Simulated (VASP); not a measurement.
# NiN3 (R-3c) in VASP: single point with PBEsol

Aim: the single point of NiN3 with PBEsol.

Program: VASP 6.6.1. These are calculated values, not measurements. Logs are shortened: lines on timing, memory, paths and dates and some standing lists are left out, and cuts for length are marked.

### 1 The cell of the first run

The structure is trigonal, space group R-3c (No. 167). Conventional cell: a = 4.621 Å, b = 4.621 Å, c = 12.585 Å, α = 90.00°, β = 90.00°, γ = 120.00°. Ni (site symmetry -3) has 6 N at 1.81 Å within 2.4 Å. N (site symmetry 2) has 2 Ni at 1.81 Å within 2.4 Å.

### 2 Single point, PBEsol

Contents of POSCAR:

```
NiN3
1.0
    4.6214157400      0.0000000000      0.0000000000
   -2.3107078700      4.0022656500      0.0000000000
   -2.3107078700      1.3340885500      4.1950328600
Ni N
2 6
Direct
    0.0000000000      0.0000000000      0.0000000000
    0.5000000000      0.5000000000      0.5000000000
    0.8838000000      0.7500000000      0.7500000000
    0.2500000000      0.3838000000      0.7500000000
    0.6162000000      0.1162000000      0.7500000000
    0.1162000000      0.2500000000      0.2500000000
    0.7500000000      0.6162000000      0.2500000000
    0.3838000000      0.8838000000      0.2500000000
```

Contents of INCAR.step1:

```
SYSTEM = NiN3
PREC     = Accurate       ! precision mode
ENCUT    = 520            ! plane-wave cutoff, eV
EDIFF    = 1E-7           ! SCF threshold, eV
ISMEAR   = -1             ! smearing method
SIGMA    = 0.1            ! smearing width, eV
LREAL    = .FALSE.        ! projectors in reciprocal space
LASPH    = .TRUE.         ! aspherical terms in the spheres
NELM     = 100            ! most SCF steps
ALGO     = Normal         ! electronic algorithm
ISIF     = 2              ! what is computed and relaxed
LWAVE    = .FALSE.        ! write WAVECAR
LCHARG   = .TRUE.         ! write CHGCAR
LMAXMIX  = 4              ! l up to which the mixer works
GGA      = PS             ! functional
NBANDS   = 35             ! bands
```

Contents of KPOINTS.step1:

```
Automatic mesh
0
G
  8 8 8
  0 0 0
```

Contents of INCAR.step2:

```
SYSTEM = NiN3
PREC     = Accurate       ! precision mode
ENCUT    = 520            ! plane-wave cutoff, eV
EDIFF    = 1E-7           ! SCF threshold, eV
ISMEAR   = -5             ! smearing method
SIGMA    = 0.1            ! smearing width, eV
LREAL    = .FALSE.        ! projectors in reciprocal space
LASPH    = .TRUE.         ! aspherical terms in the spheres
NELM     = 100            ! most SCF steps
ALGO     = Normal         ! electronic algorithm
ISIF     = 2              ! what is computed and relaxed
LWAVE    = .FALSE.        ! write WAVECAR
LCHARG   = .FALSE.        ! write CHGCAR
LMAXMIX  = 4              ! l up to which the mixer works
GGA      = PS             ! functional
LORBIT   = 10             ! projections on sites
NBANDS   = 35             ! bands
NEDOS    = 2001           ! points of the DOS
ICHARG   = 11             ! starting density
```

Contents of KPOINTS.step2:

```
Automatic mesh
0
G
  12 12 12
  0 0 0
```

Potentials or basis: VASP PAW PBE potentials, release 64 (Ni, N).

Started as:

```sh
$ cat potpaw_PBE.64/Ni/POTCAR potpaw_PBE.64/N/POTCAR > POTCAR
$ cp INCAR.step1 INCAR
$ cp KPOINTS.step1 KPOINTS
$ mpirun -np 1 vasp_std > vasp.out
$ cp INCAR.step2 INCAR
$ cp KPOINTS.step2 KPOINTS
$ mpirun -np 1 vasp_std > vasp.out
```

OUTCAR:

```text
SYSTEM = NiN3
   PREC = Accurate
   ENCUT = 520
   EDIFF = 1E-7
   ISMEAR = -5
   LREAL = .FALSE.
   LASPH = .TRUE.
   NELM = 100
   ISIF = 2
   GGA = PS
   LORBIT = 10
   ICHARG = 11

 ion  position               nearest neighbor table
   1  0.000  0.000  0.000-   5 1.81   8 1.81   7 1.81   4 1.81   3 1.81   6 1.81
   2  0.500  0.500  0.500-   4 1.81   7 1.81   5 1.81   8 1.81   3 1.81   6 1.81
   3  0.884  0.750  0.750-   1 1.81   2 1.81
   4  0.250  0.384  0.750-   2 1.81   1 1.81
   5  0.616  0.116  0.750-   1 1.81   2 1.81
   6  0.116  0.250  0.250-   1 1.81   2 1.81
   7  0.750  0.616  0.250-   2 1.81   1 1.81
   8  0.384  0.884  0.250-   1 1.81   2 1.81

  LATTYP: Found a trigonal (rhomboedric) cell.
 ALAT       =     4.9716666957
 COS(alpha) =     0.5679674340

  Lattice vectors:

 A1 = (   0.0000000000,  -2.6681771000,   4.1950328600)
 A2 = (   2.3107078700,   1.3340885500,   4.1950328600)
 A3 = (  -2.3107078700,   1.3340885500,   4.1950328600)

Analysis of symmetry for initial positions (statically):
=====================================================================
 Subroutine PRICEL returns:
 Original cell was already a primitive cell.

 Routine SETGRP: Setting up the symmetry group for a
 trigonal (rhombohedral) supercell.

 Subroutine GETGRP returns: Found 12 space group operations
 (whereof  6 operations were pure point group operations)
 out of a pool of 12 trial point group operations.

The static configuration has the point symmetry S_6 .
 The point group associated with its full space group is D_3d.

Analysis of symmetry for dynamics (positions and initial velocities):
=====================================================================
 Subroutine PRICEL returns:
 Original cell was already a primitive cell.

 Routine SETGRP: Setting up the symmetry group for a
 trigonal (rhombohedral) supercell.

 Subroutine GETGRP returns: Found 12 space group operations
 (whereof  6 operations were pure point group operations)
 out of a pool of 12 trial point group operations.

The dynamic configuration has the point symmetry S_6 .
 The point group associated with its full space group is D_3d.

 Subroutine INISYM returns: Found 12 space group operations
 (whereof  6 operations are pure point group operations),
 and found     1 'primitive' translations

----------------------------------------------------------------------------------------

                                     Primitive cell

  volume of cell :      77.5919

  direct lattice vectors                    reciprocal lattice vectors
     4.621415740  0.000000000  0.000000000     0.216383908  0.124929239  0.079459052
    -2.310707870  4.002265650  0.000000000     0.000000000  0.249858477 -0.079459052
    -2.310707870  1.334088550  4.195032860     0.000000000  0.000000000  0.238377155

  length of vectors
     4.621415740  4.621417661  4.971666101     0.262188961  0.262188862  0.238377155

  position of ions in fractional coordinates (direct lattice)
     0.000000000  0.000000000  0.000000000
     0.500000000  0.500000000  0.500000000
     0.883800000  0.750000000  0.750000000
     0.250000000  0.383800000  0.750000000
     0.616200000  0.116200000  0.750000000
     0.116200000  0.250000000  0.250000000
     0.750000000  0.616200000  0.250000000
     0.383800000  0.883800000  0.250000000

  ion indices of the primitive-cell ions
   primitive index   ion index
                 1           1
                 2           2
                 3           3
                 4           4
                 5           5
                 6           6
                 7           7
                 8           8

----------------------------------------------------------------------------------------

 KPOINTS: Automatic mesh

Automatic generation of k-mesh.
 Grid dimensions read from file:
 generate k-points for:   12   12   12

 Generating k-lattice:

  Cartesian coordinates                     Fractional coordinates (reciprocal lattice)
     0.018031992  0.010410770  0.006621588     0.083333333 -0.000000000 -0.000000000
     0.000000000  0.020821540 -0.006621588     0.000000000  0.083333333 -0.000000000
     0.000000000  0.000000000  0.019864763     0.000000000  0.000000000  0.083333333

  Length of vectors
     0.021849080  0.021849072  0.019864763

  Shift w.r.t. Gamma in fractional coordinates (k-lattice)
     0.000000000  0.000000000  0.000000000

 TETIRR: Found    864 inequivalent tetrahedra from    10368

 Subroutine IBZKPT returns following result:
 ===========================================

 Found    189 irreducible k-points:

 Following reciprocal coordinates:
            Coordinates               Weight
  0.000000  0.000000  0.000000      1.000000
  0.083333 -0.000000 -0.000000      6.000000
  0.166667 -0.000000 -0.000000      6.000000
  0.250000  0.000000  0.000000      6.000000
  0.333333 -0.000000 -0.000000      6.000000
  0.416667 -0.000000 -0.000000      6.000000
[... 16 lines left out ...]
  0.500000  0.166667 -0.000000     12.000000
 -0.416667  0.166667  0.000000     12.000000
 [... further k-points ...]
   k-points           NKPTS =    189   k-points in BZ     NKDIM =    189   number of bands    NBANDS=     35
   number of dos      NEDOS =   2001   number of ions     NIONS =      8
   total plane-waves  NPLWV =  51840
   dimension x,y,z NGX =    36 NGY =   36 NGZ =   40
   dimension x,y,z NGXF=    72 NGYF=   72 NGZF=   80
   ions per type =               2   6
   NGX,Y,Z   is equivalent  to a cutoff of  12.95, 12.95, 13.38 a.u.
   NGXF,Y,Z  is equivalent  to a cutoff of  25.90, 25.90, 26.75 a.u.
 SYSTEM =  NiN3
   PREC   = accura    normal or accurate (medium, high low for compatibility)
   ISTART =      0    job   : 0-new  1-cont  2-samecut
   ICHARG =     11    charge: 1-file 2-atom 10-const
   ISPIN  =      1    spin polarized calculation?
   LNONCOLLINEAR =      F non collinear calculations
   LSORBIT =      F    spin-orbit coupling
   LASPH  =      T    aspherical Exc in radial PAW
   ENCUT  =  520.0 eV  38.22 Ry    6.18 a.u.   8.59  8.59  9.24*2*pi/ulx,y,z
   NELM   =    100;   NELMIN=  2; NELMDL=  0     # of ELM steps
   EDIFF  = 0.1E-06   stopping-criterion for ELM
   LREAL  =      F    real-space projection
   EDIFFG = 0.1E-05   stopping-criterion for IOM
   NSW    =      0    number of steps for IOM
   IBRION =     -1    ionic relax: 0-MD 1-quasi-New 2-CG
   NFREE  =      0    steps in history (QN), initial steepest desc. (CG)
   ISIF   =      2    stress and relaxation
   ISYM   =      2    0-nonsym 1-usesym 2-fastsym
   POTIM  = 0.5000    time-step for ionic-motion
   TEBEG  =    0.0;   TEEND  =   0.0 temperature during run
   PSTRESS=    0.0 pullay stress
   NELECT =      50.0000    total number of electrons
   NUPDOWN=      -1.0000    fix difference up-down
   EMIN   =  10.00;   EMAX   =-10.00  energy-range for DOS
   EFERMI =   0.00;   METHOD = LEGACY
   ISMEAR =    -5;   SIGMA  =   0.10  broadening in eV -4-tet -1-fermi 0-gaus
   EFERMI_NEDOS =   21; number of points for ismear=-14 and -15
   IALGO  =     38    algorithm
   IMIX   =      4    mixing-type and parameters
     AMIX     =   0.40;   BMIX     =  1.00
     AMIX_MAG =   1.60;   BMIX_MAG =  1.00
  volume/ion in A,a.u.               =       9.70        65.45
  Fermi-wavevector in a.u.,A,eV,Ry     =   1.414033  2.672134 27.204685  1.999488
  Thomas-Fermi vector in A             =   2.535617
   LORBIT       =     10    0 simple, 1 ext, 2 COOP (PROOUT), +10 PAW based schemes
   GGA     = PS    functional components
   LHFCALC =     F    Hartree Fock is set to
   AEXX    =    0.0000 exact exchange contribution
   IVDW    =     0    specifies the selected vdW correction
   LEPSILON=     F    determine dielectric tensor
   LRPA    =     F    only Hartree local field effects (RPA)
 non-spin polarized calculation
 Fermi weights with tetrahedron method with Bloechl corrections
  energy-cutoff  :      520.00
  volume of cell :       77.59
 maximum number of plane-waves:      2110
 NGX is ok and might be reduce to    36

 number of electron      49.9999996 magnetization

 Free energy of the ion-electron system (eV)
  ---------------------------------------------------
  ext. energy  EPLUGINS =         0.00000000
  ---------------------------------------------------
  free energy    TOTEN  =       -45.34000790 eV

  energy without entropy =      -45.34000790  energy(sigma->0) =      -45.34000790

 E-fermi :   4.1307     XC(G=0): -11.7759

 val. band max:        4.1567170263   @ k =   0.4167  -0.4167   0.1667
 cond. band min:       4.0856628747   @ k =   0.3333   0.3333   0.1667
 fundamental gap:     -0.0710541516
 Fermi energy:         4.1307228070

 k-point     1 :       0.0000    0.0000    0.0000
  band No.  band energies     occupation
      1     -12.7188      2.00000
      2      -9.1487      2.00000
      3      -9.1448      2.00000
      4      -9.1448      2.00000
      5      -8.6839      2.00000
      6      -8.6839      2.00000
[... 27 lines left out ...]
     34       8.4036      0.00000
     35      16.2649      0.00000

 k-point     2 :       0.0833   -0.0000   -0.0000
  band No.  band energies     occupation
      1     -12.6709      2.00000
      2      -9.1879      2.00000
      3      -9.1498      2.00000
      4      -9.1317      2.00000
      5      -8.7701      2.00000
      6      -8.6976      2.00000
[... 828 lines left out ...]
 k-point    24 :      -0.4167    0.1667    0.0000
  band No.  band energies     occupation
      1     -11.7400      2.00000
      2     -10.2203      2.00000
      3      -9.3105      2.00000
      4      -9.2516      2.00000
      5      -9.2055      2.00000
      6      -8.8572      2.00000
[... 27 lines left out ...]
     34       7.9621      0.00000
     35      17.3617      0.00000

 [... further k-points ...]

------------------------ aborting loop because EDIFF is reached ----------------------------------------

  FORCE on cell =-STRESS in cart. coord.  units (eV):
  Direction    XX          YY          ZZ          XY          YZ          ZX
  --------------------------------------------------------------------------------------
  -------------------------------------------------------------------------------------
  Total        3.6007366      3.6007406     -3.4803770     -0.0000000      0.0000000      0.0000000
  in kB       74.3507947     74.3508771    -71.8655163     -0.0000000      0.0000000      0.0000000
  external PRESSURE =      25.6120518 kB  Pullay stress =       0.0000000 kB

 VOLUME and BASIS-vectors are now :
 -----------------------------------------------------------------------------
  energy-cutoff  :      520.00
  volume of cell :       77.59
      direct lattice vectors                 reciprocal lattice vectors
     4.621415740  0.000000000  0.000000000     0.216383908  0.124929239  0.079459052
    -2.310707870  4.002265650  0.000000000     0.000000000  0.249858477 -0.079459052
    -2.310707870  1.334088550  4.195032860     0.000000000  0.000000000  0.238377155

 POSITION                                       TOTAL-FORCE (eV/Angst)
 -----------------------------------------------------------------------------------
      0.00000      0.00000      0.00000         0.000000      0.000000      0.000000
      0.00000      2.66818      2.09752         0.000000     -0.000000      0.000000
      0.61835      4.00227      3.14627         1.643957     -0.000000      0.000000
     -1.46453      2.53664      3.14627        -0.821978      1.423709     -0.000000
      0.84618      1.46563      3.14627        -0.821978     -1.423709      0.000000
     -0.61835      1.33409      1.04876        -1.643957     -0.000000     -0.000000
      1.46453      2.79972      1.04876         0.821978     -1.423709      0.000000
     -0.84618      3.87072      1.04876         0.821978      1.423709     -0.000000
 -----------------------------------------------------------------------------------
    total drift:                                0.000000      0.000000      0.000000

  FREE ENERGIE OF THE ION-ELECTRON SYSTEM (eV)
  ---------------------------------------------------
  free  energy   TOTEN  =       -45.3400079015 eV

  energy  without entropy=      -45.3400079015  energy(sigma->0) =      -45.34000790

 total charge

# of ion       s       p       d       tot
------------------------------------------
    1        0.644   1.141   8.367  10.152
    2        0.644   1.141   8.367  10.152
    3        1.349   2.094   0.000   3.443
    4        1.349   2.094   0.000   3.443
    5        1.349   2.094   0.000   3.443
    6        1.349   2.094   0.000   3.443
    7        1.349   2.094   0.000   3.443
    8        1.349   2.094   0.000   3.443
--------------------------------------------------
tot          9.382  14.846  16.734  40.963
```

Wall time 7.9 min (1 thread of Intel Xeon Platinum 8375C at 2.90GHz (Ice Lake), shared host); peak memory 0.49 GiB.

Results:

| Property | Result |
| --- | --- |
| Valence electrons inside the program's atomic spheres | Ni 10.15; N 3.44 |

Caveat: the PAW data sets were made with another functional, which shifts forces and pressure a little; the run has no spin polarisation; tetrahedron occupations give inexact forces and stress in metals. Spin polarisation is off, so any magnetic state and its effect on volume and gap are missing.
